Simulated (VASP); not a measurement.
Input of a VASP 6.6.1 run:

Contents of POSCAR:

```
RuBrF
1.0
    3.4431598613      0.0000000000      0.0000000000
   -1.7215799306      2.9818639092      0.0000000000
    0.0000000000      0.0000000000     29.7193855216
Ru F Br
1 1 1
Direct
    0.3333333333      0.6666666667      0.3017797664
    0.6666666667      0.3333333333      0.3480756907
    0.6666666667      0.3333333333      0.2586424653
```

The input INCAR.step1:

```
SYSTEM = RuBrF
PREC = Accurate
ENCUT = 520
EDIFF = 1E-5
ISMEAR = 0
SIGMA = 0.01
LREAL = .False.
LASPH = .True.
NELM = 60
ALGO = Normal
ISIF = 2
LWAVE = .True.
LCHARG = .False.
LDIPOL = .True.
IDIPOL = 3
DIPOL = 0.5 0.5 0.303
NBANDS = 21
GGA = PE
```

The input INCAR.step2:

```
SYSTEM = RuBrF
PREC = Accurate
ENCUT = 520
EDIFF = 1E-7
ISMEAR = 0
SIGMA = 0.01
LREAL = .False.
LASPH = .True.
NELM = 60
ALGO = Normal
ISIF = 2
LWAVE = .False.
LCHARG = .False.
LDIPOL = .True.
IDIPOL = 3
DIPOL = 0.5 0.5 0.303
METAGGA = R2SCAN
LHFCALC = .True.
AEXX = 0.1
LMIXTAU = .True.
PRECFOCK = Normal
NBANDS = 21
ISTART = 1
```

Contents of KPOINTS:

```
regular mesh
0
Gamma
  6 6 1
  0 0 0
```

Potentials or basis: VASP PAW PBE potentials, release 64 (Ru_pv, F, Br).

The run is started by

```bash
$ cat potpaw_PBE.64/Ru_pv/POTCAR potpaw_PBE.64/F/POTCAR potpaw_PBE.64/Br/POTCAR > POTCAR
$ cp INCAR.step1 INCAR
$ mpirun -np 1 vasp_std > vasp.out
$ cp INCAR.step2 INCAR
$ mpirun -np 1 vasp_std > vasp.out
```

(1) What does it give for the band gap on the k mesh?

(2) What does it give for the largest force?

Results:

(1) 1.75 eV (least direct gap 1.90 eV).

(2) 0.265 eV/Å.

Caveat: the PAW data sets were made with another functional, which shifts forces and pressure a little.

Timing: the r2SCANh single point behind this (3 atoms in its input) took 51 min on one MPI rank of Intel Xeon Platinum 8259CL (Skylake/Cascade Lake). The host was shared with other jobs.
